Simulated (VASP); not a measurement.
# Al (P6_3/mmc) in VASP: single point with PBEsol

Aim: the single point of Al with PBEsol.

All numbers are computed with VASP 6.6.1; they aren't measurements. Logs are shortened: lines on timing, memory, paths and dates and some standing lists are left out, and cuts for length are marked.

## 1. The cell of the first run

Symmetry: P6_3/mmc, No. 194, hexagonal system. Conventional cell: a = 2.827 Å, b = 2.827 Å, c = 9.186 Å, α = 90.00°, β = 90.00°, γ = 120.00°. Within 3.7 Å of Al (site symmetry -3m) lie 12 Al at 2.82 to 2.83 Å. Within 3.7 Å of Al (site symmetry -6m2) lie 12 Al at 2.82 to 2.83 Å.

This isn't the form of Al at room conditions, which is fcc.

## 2. Single point, PBEsol

INCAR reads:

```
  PREC = Accurate
  ENCUT = 500
  EDIFF = 1E-6
  ISMEAR = 0
  SIGMA = 0.1
  LREAL = False
  LASPH = True
  NELM = 120
  ALGO = Normal
  ISIF = 2
  LWAVE = False
  LCHARG = False
  GGA = PS
  NBANDS = 14
  GGA_COMPAT = False
```

KPOINTS reads:

```
regular mesh
0
Gamma
  9 9 2
```

POSCAR reads:

```
Al
1.0
    2.8270770242      0.0000000000      0.0000000000
   -1.4135385121      2.4483205214      0.0000000000
    0.0000000000      0.0000000000      9.1859930700
Al
4
Direct
    0.0000000000      0.0000000000      0.0000000000
    0.3333333300      0.6666666700      0.2500000000
    0.0000000000      0.0000000000      0.5000000000
    0.6666666700      0.3333333300      0.7500000000
```

Potentials or basis: VASP PAW PBE potentials, release 64 (Al).

Launch:

```sh
> cat potpaw_PBE.64/Al/POTCAR > POTCAR
> mpirun -np 1 vasp_std > vasp.out
```

OUTCAR:

```text
PREC = Accurate
   ENCUT = 500
   EDIFF = 1E-6
   ISMEAR = 0
   LREAL = False
   LASPH = True
   NELM = 120
   ISIF = 2
   GGA = PS

 ion  position               nearest neighbor table
   1  0.000  0.000  0.000-   2 2.82   4 2.82   2 2.82   4 2.82   4 2.82   2 2.82
   2  0.333  0.667  0.250-   1 2.82   3 2.82   1 2.82   3 2.82   1 2.82   3 2.82
   3  0.000  0.000  0.500-   2 2.82   4 2.82   2 2.82   4 2.82   4 2.82   2 2.82
   4  0.667  0.333  0.750-   1 2.82   3 2.82   1 2.82   3 2.82   1 2.82   3 2.82

  LATTYP: Found a hexagonal cell.
 ALAT       =     2.8270770242
 C/A-ratio  =     3.2492899880

  Lattice vectors:

 A1 = (   2.8270770242,   0.0000000000,   0.0000000000)
 A2 = (  -1.4135385121,   2.4483205214,   0.0000000000)
 A3 = (   0.0000000000,   0.0000000000,   9.1859930700)

Analysis of symmetry for initial positions (statically):
=====================================================================
 Subroutine PRICEL returns:
 Original cell was already a primitive cell.

 Routine SETGRP: Setting up the symmetry group for a
 hexagonal supercell.

 Subroutine GETGRP returns: Found 24 space group operations
 (whereof 12 operations were pure point group operations)
 out of a pool of 24 trial point group operations.

The static configuration has the point symmetry D_3d.
 The point group associated with its full space group is D_6h.

Analysis of symmetry for dynamics (positions and initial velocities):
=====================================================================
 Subroutine PRICEL returns:
 Original cell was already a primitive cell.

 Routine SETGRP: Setting up the symmetry group for a
 hexagonal supercell.

 Subroutine GETGRP returns: Found 24 space group operations
 (whereof 12 operations were pure point group operations)
 out of a pool of 24 trial point group operations.

The dynamic configuration has the point symmetry D_3d.
 The point group associated with its full space group is D_6h.

 Subroutine INISYM returns: Found 24 space group operations
 (whereof 12 operations are pure point group operations),
 and found     1 'primitive' translations

----------------------------------------------------------------------------------------

                                     Primitive cell

  volume of cell :      63.5817

  direct lattice vectors                    reciprocal lattice vectors
     2.827077024  0.000000000  0.000000000     0.353722234  0.204221627  0.000000000
    -1.413538512  2.448320521  0.000000000     0.000000000  0.408443254  0.000000000
     0.000000000  0.000000000  9.185993070     0.000000000  0.000000000  0.108861393

  length of vectors
     2.827077024  2.827077024  9.185993070     0.408443254  0.408443254  0.108861393

  position of ions in fractional coordinates (direct lattice)
     0.000000000  0.000000000  0.000000000
     0.333333330  0.666666670  0.250000000
     0.000000000  0.000000000  0.500000000
     0.666666670  0.333333330  0.750000000

  ion indices of the primitive-cell ions
   primitive index   ion index
                 1           1
                 2           2
                 3           3
                 4           4

----------------------------------------------------------------------------------------

 KPOINTS: regular mesh

Automatic generation of k-mesh.
 Grid dimensions read from file:
 generate k-points for:    9    9    2

 Generating k-lattice:

  Cartesian coordinates                     Fractional coordinates (reciprocal lattice)
     0.039302470  0.022691292  0.000000000     0.111111111 -0.000000000  0.000000000
     0.000000000  0.045382584  0.000000000     0.000000000  0.111111111  0.000000000
     0.000000000  0.000000000  0.054430696     0.000000000  0.000000000  0.500000000

  Length of vectors
     0.045382584  0.045382584  0.054430696

  Shift w.r.t. Gamma in fractional coordinates (k-lattice)
     0.000000000  0.000000000  0.000000000

 Subroutine IBZKPT returns following result:
 ===========================================

 Found     24 irreducible k-points:

 Following reciprocal coordinates:
            Coordinates               Weight
  0.000000  0.000000  0.000000      1.000000
  0.111111  0.000000  0.000000      6.000000
  0.222222  0.000000  0.000000      6.000000
  0.333333  0.000000  0.000000      6.000000
  0.444444  0.000000  0.000000      6.000000
  0.111111  0.111111  0.000000      6.000000
[... 16 lines left out ...]
  0.333333  0.222222  0.500000     12.000000
  0.333333  0.333333  0.500000      2.000000
   k-points           NKPTS =     24   k-points in BZ     NKDIM =     24   number of bands    NBANDS=     14
   number of dos      NEDOS =    301   number of ions     NIONS =      4
   total plane-waves  NPLWV =  40320
   dimension x,y,z NGX =    24 NGY =   24 NGZ =   70
   dimension x,y,z NGXF=    48 NGYF=   48 NGZF=  140
   ions per type =               4
   NGX,Y,Z   is equivalent  to a cutoff of  14.11, 14.11, 12.67 a.u.
   NGXF,Y,Z  is equivalent  to a cutoff of  28.23, 28.23, 25.34 a.u.
 SYSTEM =  unknown system
   PREC   = accura    normal or accurate (medium, high low for compatibility)
   ISTART =      0    job   : 0-new  1-cont  2-samecut
   ICHARG =      2    charge: 1-file 2-atom 10-const
   ISPIN  =      1    spin polarized calculation?
   LNONCOLLINEAR =      F non collinear calculations
   LSORBIT =      F    spin-orbit coupling
   LASPH  =      T    aspherical Exc in radial PAW
   ENCUT  =  500.0 eV  36.75 Ry    6.06 a.u.   5.15  5.15 16.75*2*pi/ulx,y,z
   NELM   =    120;   NELMIN=  2; NELMDL= -5     # of ELM steps
   EDIFF  = 0.1E-05   stopping-criterion for ELM
   LREAL  =      F    real-space projection
   EDIFFG = 0.1E-04   stopping-criterion for IOM
   NSW    =      0    number of steps for IOM
   IBRION =     -1    ionic relax: 0-MD 1-quasi-New 2-CG
   NFREE  =      0    steps in history (QN), initial steepest desc. (CG)
   ISIF   =      2    stress and relaxation
   ISYM   =      2    0-nonsym 1-usesym 2-fastsym
   POTIM  = 0.5000    time-step for ionic-motion
   TEBEG  =    0.0;   TEEND  =   0.0 temperature during run
   PSTRESS=    0.0 pullay stress
   NELECT =      12.0000    total number of electrons
   NUPDOWN=      -1.0000    fix difference up-down
   EMIN   =  10.00;   EMAX   =-10.00  energy-range for DOS
   EFERMI =   0.00;   METHOD = LEGACY
   ISMEAR =     0;   SIGMA  =   0.10  broadening in eV -4-tet -1-fermi 0-gaus
   EFERMI_NEDOS =   21; number of points for ismear=-14 and -15
   IALGO  =     38    algorithm
   IMIX   =      4    mixing-type and parameters
     AMIX     =   0.40;   BMIX     =  1.00
     AMIX_MAG =   1.60;   BMIX_MAG =  1.00
  volume/ion in A,a.u.               =      15.90       107.27
  Fermi-wavevector in a.u.,A,eV,Ry     =   0.939055  1.774557 11.997959  0.881825
  Thomas-Fermi vector in A             =   2.066329
   LORBIT       =      0    0 simple, 1 ext, 2 COOP (PROOUT), +10 PAW based schemes
   GGA     = PS    functional components
   LHFCALC =     F    Hartree Fock is set to
   AEXX    =    0.0000 exact exchange contribution
   IVDW    =     0    specifies the selected vdW correction
   LEPSILON=     F    determine dielectric tensor
   LRPA    =     F    only Hartree local field effects (RPA)
 non-spin polarized calculation
 Gauss-broadening in eV      SIGMA  =   0.10
  energy-cutoff  :      500.00
  volume of cell :       63.58
 maximum number of plane-waves:      1631
 NGX is ok and might be reduce to    24

 number of electron      12.0000000 magnetization

 Free energy of the ion-electron system (eV)
  ---------------------------------------------------
  ext. energy  EPLUGINS =         0.00000000
  ---------------------------------------------------
  free energy    TOTEN  =       -16.22925697 eV

  energy without entropy =      -16.21847886  energy(sigma->0) =      -16.22386792

 E-fermi :   8.2834     XC(G=0): -10.3947

 val. band max:        8.2609526172   @ k =   0.3333   0.1111   0.0000
 cond. band min:       8.3420946567   @ k =   0.1111   0.1111   0.5000
 fundamental gap:      0.0811420396
 Fermi energy:         8.2834217500

 k-point     1 :       0.0000    0.0000    0.0000
  band No.  band energies     occupation
      1      -3.0480      2.00000
      2      -1.3093      2.00000
      3      -1.3015      2.00000
      4       3.6289      2.00000
      5       3.9787      2.00000
      6      11.9454      0.00000
      7      11.9594      0.00000
      8      19.1991      0.00000
      9      19.1991      0.00000
     10      19.3600      0.00000
     11      19.3600      0.00000
     12      20.3166      0.00000
     13      20.3361      0.00000
     14      20.4990      0.00000

 k-point     2 :       0.1111    0.0000    0.0000
  band No.  band energies     occupation
      1      -2.7436      2.00000
      2      -1.0089      2.00000
      3      -1.0009      2.00000
      4       3.9100      2.00000
      5       4.2743      2.00000
      6      12.1704      0.00000
      7      12.2036      0.00000
      8      15.5115      0.00000
      9      16.8972      0.00000
     10      17.0032      0.00000
     11      17.2044      0.00000
     12      18.6652      0.00000
     13      18.6828      0.00000
     14      18.7435      0.00000

 k-point     3 :       0.2222    0.0000    0.0000
  band No.  band energies     occupation
      1      -1.8346      2.00000
      2      -0.1119      2.00000
      3      -0.1034      2.00000
      4       4.7525      2.00000
      5       5.1433      2.00000
      6      11.1857      0.00000
      7      12.3890      0.00000
      8      12.8478      0.00000
      9      13.2336      0.00000
     10      13.5817      0.00000
     11      15.6522      0.00000
     12      16.6878      0.00000
     13      17.1343      0.00000
     14      17.1420      0.00000

 k-point     4 :       0.3333    0.0000    0.0000
  band No.  band energies     occupation
      1      -0.3332      2.00000
      2       1.3678      2.00000
      3       1.3781      2.00000
      4       6.1454      2.00000
      5       6.3769      2.00000
      6       7.8056      2.00000
      7       9.2140      0.00000
      8       9.3000      0.00000
      9      13.7838      0.00000
     10      13.9807      0.00000
     11      14.2555      0.00000
     12      14.4180      0.00000
     13      14.6208      0.00000
     14      16.1062      0.00000

 k-point     5 :       0.4444    0.0000    0.0000
  band No.  band energies     occupation
      1       1.7391      2.00000
      2       3.3883      2.00000
      3       3.4100      2.00000
      4       4.3420      2.00000
      5       6.0508      2.00000
      6       6.0635      2.00000
      7       8.1848      1.83694
      8       8.7992      0.00000
      9      10.7334      0.00000
     10      11.2065      0.00000
     11      14.1065      0.00000
[... 276 lines left out ...]
 k-point    22 :       0.2222    0.2222    0.5000
  band No.  band energies     occupation
      1       0.9852      2.00000
      2       0.9852      2.00000
      3       4.3218      2.00000
      4       4.3218      2.00000
      5       8.6716      0.00000
      6       8.6716      0.00000
      7       8.7693      0.00000
      8       8.7693      0.00000
      9      11.0433      0.00000
     10      11.0433      0.00000
     11      12.1104      0.00000
     12      12.1104      0.00000
     13      12.6010      0.00000
     14      12.6010      0.00000

 k-point    23 :       0.3333    0.2222    0.5000
  band No.  band energies     occupation
      1       3.0333      2.00000
      2       3.0333      2.00000
      3       5.5035      2.00000
      4       5.5035      2.00000
      5       6.4461      2.00000
      6       6.4461      2.00000
      7       8.1272      1.97290
      8       8.1272      1.97290
      9       9.1869      0.00000
     10       9.1869      0.00000
     11      11.6576      0.00000
     12      11.6576      0.00000
     13      13.1794      0.00000
     14      13.1794      0.00000

 k-point    24 :       0.3333    0.3333    0.5000
  band No.  band energies     occupation
      1       5.2104      2.00000
      2       5.2104      2.00000
      3       5.3228      2.00000
      4       5.3228      2.00000
      5       5.4073      2.00000
      6       5.4073      2.00000
      7       8.1376      1.96078
      8       8.1376      1.96078
      9       8.8242      0.00000
     10       8.8242      0.00000
     11       9.4952      0.00000
     12       9.4952      0.00000
     13      14.6687      0.00000
     14      14.6687      0.00000

------------------------ aborting loop because EDIFF is reached ----------------------------------------

  FORCE on cell =-STRESS in cart. coord.  units (eV):
  Direction    XX          YY          ZZ          XY          YZ          ZX
  --------------------------------------------------------------------------------------
  -------------------------------------------------------------------------------------
  Total        1.1226876      1.1226876      0.0434205      0.0000000     -0.0000000      0.0000000
  in kB       28.2902951     28.2902951      1.0941420      0.0000000     -0.0000000      0.0000000
  external PRESSURE =      19.2249107 kB  Pullay stress =       0.0000000 kB

 VOLUME and BASIS-vectors are now :
 -----------------------------------------------------------------------------
  energy-cutoff  :      500.00
  volume of cell :       63.58
      direct lattice vectors                 reciprocal lattice vectors
     2.827077024  0.000000000  0.000000000     0.353722234  0.204221627  0.000000000
    -1.413538512  2.448320521  0.000000000     0.000000000  0.408443254  0.000000000
     0.000000000  0.000000000  9.185993070     0.000000000  0.000000000  0.108861393

 POSITION                                       TOTAL-FORCE (eV/Angst)
 -----------------------------------------------------------------------------------
      0.00000      0.00000      0.00000         0.000000      0.000000      0.000000
     -0.00000      1.63221      2.29650         0.000000     -0.000000     -0.000000
      0.00000      0.00000      4.59300         0.000000      0.000000      0.000000
      1.41354      0.81611      6.88949        -0.000000      0.000000     -0.000000
 -----------------------------------------------------------------------------------
    total drift:                               -0.000000      0.000000     -0.000000

  FREE ENERGIE OF THE ION-ELECTRON SYSTEM (eV)
  ---------------------------------------------------
  free  energy   TOTEN  =       -16.2292569724 eV

  energy  without entropy=      -16.2184788622  energy(sigma->0) =      -16.22386792
```

Run time: 12 s. Hardware: 1 thread of Intel Xeon 8481C, shared host; peak memory 0.18 GiB.

Results:

| Property | Result |
| --- | --- |
| Free energy | -16.2293 eV |
| Pressure | 1.9 GPa |
| Band gap on the k mesh | zero (bands 6 and 7 overlap by 5.41 eV) |

Stress tensor (GPa, compression positive):
```
2.83 0.00 0.00
0.00 2.83 0.00
0.00 0.00 0.11
```

Caveat: the PAW data sets were made with another functional, which shifts forces and pressure a little.

The gap in the log of VASP goes by the Fermi energy; the results here count the filled bands.